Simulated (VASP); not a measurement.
Here is a VASP 6.6.1 calculation.

The input INCAR:

```
SYSTEM = HgS
ALGO = Normal ; DIPOL = 0.5 0.5 0.500
EDIFF = 1E-6 ; ENCUT = 400
GGA_COMPAT = .FALSE. ; IDIPOL = 3
ISIF = 2 ; ISMEAR = -1
LASPH = .TRUE. ; LCHARG = .FALSE.
LDIPOL = .TRUE. ; LREAL = .FALSE.
LWAVE = .FALSE. ; NBANDS = 26
NELM = 120 ; NELMDL = -8
PREC = Accurate ; SIGMA = 0.1
```

Contents of KPOINTS:

```
k-points
0
G
  6 6 1
  0 0 0
```

File POSCAR:

```
HgS
1.0
    3.9467306413      0.0000000000      0.0000000000
    1.9733653207      3.4179689973      0.0000000000
    0.0000000000      0.0000000000     21.8337381117
Hg S
2 2
Direct
    0.0000000000      0.0000000000      0.3893057596
    0.3333333333      0.3333333333      0.5368980801
    0.6666666667      0.6666666667      0.4631019199
    0.0000000000      1.0000000000      0.6106942404
```

Potentials or basis: VASP PAW LDA potentials, release 64 (Hg, S).

The run is started by

```sh
$ cat potpaw_LDA.64/Hg/POTCAR potpaw_LDA.64/S/POTCAR > POTCAR
$ mpirun -np 1 vasp_std > vasp.out
```

What does it give for the largest force?

1.678 eV/Å.

Predict the band gap on the k mesh.

zero (bands 18 and 19 overlap by 0.34 eV).

Forces on the atoms (eV/Å):
```
Hg   0.000  0.000  0.715
Hg   0.000  0.000  1.116
S    0.000  0.000 -0.152
S    0.000  0.000 -1.678
```

Caveat: spin-orbit coupling is left out, which moves the levels of the heavy elements.

The LDA single point behind this (4 atoms in its input) took 66 s on one MPI rank of Intel Xeon 6975P-C (Granite Rapids). The host was shared with other jobs, which can slow a run.
